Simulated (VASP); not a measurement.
Here is a VASP 6.6.1 calculation.

The input INCAR:

```
PREC = Accurate ; ENCUT = 500
EDIFF = 1E-6 ; ISMEAR = 0
SIGMA = 0.01 ; LREAL = F
LASPH = T ; NELM = 120
ALGO = Normal ; ISIF = 2
LWAVE = F ; LCHARG = F
GGA = CA ; NBANDS = 16
GGA_COMPAT = F
```

File KPOINTS:

```
regular mesh
0
Gamma
  8 8 8
```

File POSCAR:

```
InP
1.0
    0.0000000000      2.9136593883      2.9282276853
    2.9136593883      0.0000000000      2.9282276853
    2.9136593883      2.9136593883      0.0000000000
In P
1 1
Direct
    0.0000000000      0.0000000000      0.0000000000
    0.7500000000      0.7500000000      0.7500000000
```

Potentials or basis: VASP PAW LDA potentials, release 64 (In_d, P).

Run with:

```sh
$ cat potpaw_LDA.64/In_d/POTCAR potpaw_LDA.64/P/POTCAR > POTCAR
$ mpirun -np 1 vasp_std > vasp.out
```

(1) Estimate the band gap on the k mesh.

(2) Estimate the pressure.

Results:

(1) 0.57 eV.

(2) -0.4 GPa.

Caveat: the cell differs from its parent crystal (z stretched by +0.5 %, x and y held); semilocal functionals underestimate gaps, and a narrow one can read as zero; spin-orbit coupling is left out, which moves the levels of the heavy elements.

Run time: the LDA single point behind this (2 atoms in its input) took 41 s on one MPI rank of Intel Xeon Platinum 8259CL (Skylake/Cascade Lake). The host was shared with other jobs, which can slow a run.
